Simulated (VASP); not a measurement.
A run of VASP 6.6.1 is set up as follows.

File INCAR:

```
  PREC = Accurate
  ENCUT = 500
  EDIFF = 1E-7
  ISMEAR = 1
  SIGMA = 0.1
  LREAL = False
  LASPH = True
  NELM = 120
  ALGO = Normal
  ISIF = 3
  LWAVE = False
  LCHARG = False
  GGA = PE
  IBRION = 2
  NSW = 80
  EDIFFG = -0.005
  GGA_COMPAT = False
  NELMIN = 4
```

Contents of KPOINTS:

```
Automatic mesh
0
Gamma
  16 16 16
```

File POSCAR:

```
Ag
1.0
    0.0000000000      2.0521782000      2.0521782000
    2.0521782000      0.0000000000      2.0521782000
    2.0521782000      2.0521782000      0.0000000000
Ag
1
Direct
    0.0000000000      0.0000000000      0.0000000000
```

Potentials or basis: VASP PAW PBE potentials, release 64 (Ag).

Launch:

```bash
$ cat potpaw_PBE.64/Ag/POTCAR > POTCAR
$ mpirun -np 1 vasp_std > vasp.out
```

Q: Estimate the space group after relaxing (to 0.1 Å).

A: Fm-3m (No. 225).

Q: Estimate the relaxed volume.

A: 17.83 Å³/atom.

Q: Estimate the relaxed cell.

A: a = 2.933 Å, b = 2.933 Å, c = 2.933 Å, α = 60.00°, β = 60.00°, γ = 60.00°.

Step by step:
```tsv
step	energy change (eV)	largest force (eV/Å)	pressure (GPa)	volume (Å³)
1	0.0000	0.0000	3.05	17.29
2	-0.0038	0.0000	-1.34	18.12
3	-0.0050	0.0000	0.01	17.83
```

Cost: the PBE cell relaxation behind this needed 34 s of wall time on one MPI rank of Intel Xeon 8481C. The host was shared with other jobs.
